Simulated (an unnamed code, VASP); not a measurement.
# One calculation of B, two programs

```xyz
12
Lattice="2.4494 1.4142 4.1712 -2.4494 1.4142 4.1712 0.0000 -2.8283 4.1712" Properties=species:S:1:pos:R:3 pbc="T T T"
B    -1.5788    0.9115    2.8121
B     0.0000   -1.8230    2.8121
B     1.5788    0.9115    2.8121
B    -1.5788   -0.9115    9.7015
B     1.5788   -0.9115    9.7015
B     0.0000    1.8230    9.7015
B    -1.0073    0.5816    4.4747
B     0.0000   -1.1632    4.4747
B     1.0073    0.5816    4.4747
B    -1.0073   -0.5816    8.0389
B     1.0073   -0.5816    8.0389
B     0.0000    1.1632    8.0389
```

Alike in both runs: task single point; functional HSE06; k mesh 4 × 4 × 4; no spin polarisation.

```csv
,VASP,unnamed code
version,VASP 6.6.1,unnamed code
potentials or method,"VASP PAW PBE potentials, release 64 (B)","plane waves, PAW"
plane-wave cutoff (eV),520,420
occupations,"gaussian, width 0.01 eV",fixed
valence electrons in the cell,36,36
```

|  | VASP | unnamed code | unnamed code less VASP |
| --- | --- | --- | --- |
| gap on the k mesh at the Fermi level (eV) | 2.10 | 2.10 | +0.002 |
| pressure (GPa) | -2.1 | -2.2 | -0.09 |
| traceless stress, the component that is largest in VASP (GPa) | 0.69 | 0.69 | 0.000 |
| rms of the force components (eV/Å) | 0.020 | 0.024 | +0.0039 |

Atom by atom the forces differ by 0.008 eV/Å (rms over components). The unnamed code's warnings: stress exchange threshold loose, stress scf threshold loose.

Cost of the runs:

|  | VASP | unnamed code |
| --- | --- | --- |
| wall time | not given | 52 s |
| run on | 4 cores (one MPI rank each) | 2 threads |
| processor | virtual AMD Turin | AMD EPYC 7R13 (Zen 3) |
| GPUs | none | 1 NVIDIA H100 GPU |
| launch command | `mpirun -np 4 vasp_std > vasp.out` | not recorded |

Each run was timed once on a shared host, so it is rough. A time includes anything else that the run computed. The unnamed code was a development build.
